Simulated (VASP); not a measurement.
A run of VASP 6.6.1 is set up as follows.

Contents of INCAR:

```
PREC = Accurate
ENCUT = 520
EDIFF = 1E-6
ISMEAR = 0
SIGMA = 0.05
LREAL = False
LASPH = True
NELM = 60
ALGO = Normal
ISIF = 2
LWAVE = False
LCHARG = True
GGA = PS
IVDW = 12
LELF = True
LVHAR = True
NBANDS = 11
```

Contents of KPOINTS:

```
Automatic mesh
0
Gamma
  15 15 15
```

File POSCAR:

```
C
1.0
    1.2290461105      0.7095901028      3.2829684898
   -1.2290461105      0.7095901028      3.2829684898
    0.0000000000     -1.4191802055      3.2829684898
C
2
Direct
    0.1539698891      0.1539698891      0.1821551751
    0.8460301109      0.8460301109      0.8178448249
```

Potentials or basis: VASP PAW PBE potentials, release 64 (C).

The run is started by

```bash
$ cat potpaw_PBE.64/C/POTCAR > POTCAR
$ mpirun -np 1 vasp_std > vasp.out
```

Q: Predict the dispersion energy per atom.

A: -0.113 eV.

Q: What does it give for the pressure?

A: 3.7 GPa.

Forces on the atoms (eV/Å):
```
C    0.000  4.816  1.002
C    0.000 -4.816 -1.002
```

Caveat: the cell differs from its parent crystal (atoms displaced along several vibrational modes); the stress differs along the axes, from -4 to 16 GPa; the PAW data sets were made with another functional, which shifts forces and pressure a little.

The PBEsol+D3(BJ) single point behind this (2 atoms in its input) took 94 s (wall time) on one MPI rank of Intel Xeon 6975P-C (Granite Rapids). The host was shared with other jobs.
